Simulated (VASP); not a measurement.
Set up this calculation in VASP 6.6.1, as the native input.

```
Task                   : single point
Functional             : PBEsol
Potentials or basis    : VASP PAW PBE potentials, release 64 (Cr_pv, S, Se)
Cutoff                 : 400 eV
k mesh                 : 12 × 12 × 1
Occupations            : fermi-dirac, width 0.02 eV
Spin                   : no spin polarisation
Dipole correction      : yes
Further INCAR settings : ALGO = Normal; EDIFF = 1e-06; NBANDS = 19; NELMDL = -8
```

The structure of CrSeS lies in POSCAR:

```
CrSeS
1.0
    3.0719386043      0.0000000000      0.0000000000
   -1.5359693022      2.6603768702      0.0000000000
    0.0000000000      0.0000000000     30.2576682784
Cr S Se
1 1 1
Direct
    0.3333333333      0.6666666667      0.2994557931
    0.6666666667      0.3333333333      0.3464547845
    0.6666666667      0.3333333333      0.2464252016
```

The input as run:

INCAR

```
SYSTEM = CrSeS
PREC = Accurate
ENCUT = 400
EDIFF = 1E-6
ISMEAR = -1
SIGMA = 0.02
LREAL = .FALSE.
LASPH = .TRUE.
NELM = 120
ALGO = Normal
ISIF = 2
LWAVE = .FALSE.
LCHARG = .FALSE.
LDIPOL = .TRUE.
IDIPOL = 3
DIPOL = 0.5 0.5 0.297
GGA = PS
NBANDS = 19
GGA_COMPAT = .FALSE.
NELMDL = -8
```

KPOINTS

```
Automatic mesh
0
G
  12 12 1
  0 0 0
```

Potentials or basis: VASP PAW PBE potentials, release 64 (Cr_pv, S, Se).

Command:

```console
$ cat potpaw_PBE.64/Cr_pv/POTCAR potpaw_PBE.64/S/POTCAR potpaw_PBE.64/Se/POTCAR > POTCAR
$ mpirun -np 1 vasp_std > vasp.out
```

Results of the run:

```json
{
 "Largest force": "0.036 eV/Å",
 "Band gap on the k mesh": "0.94 eV"
}
```

Caveat: the PAW data sets were made with another functional, which shifts forces and pressure a little.

It took 76 s on 1 thread of Intel(R) Xeon(R) 6975P-C (Granite Rapids) (shared host), peak memory 0.29 GiB.
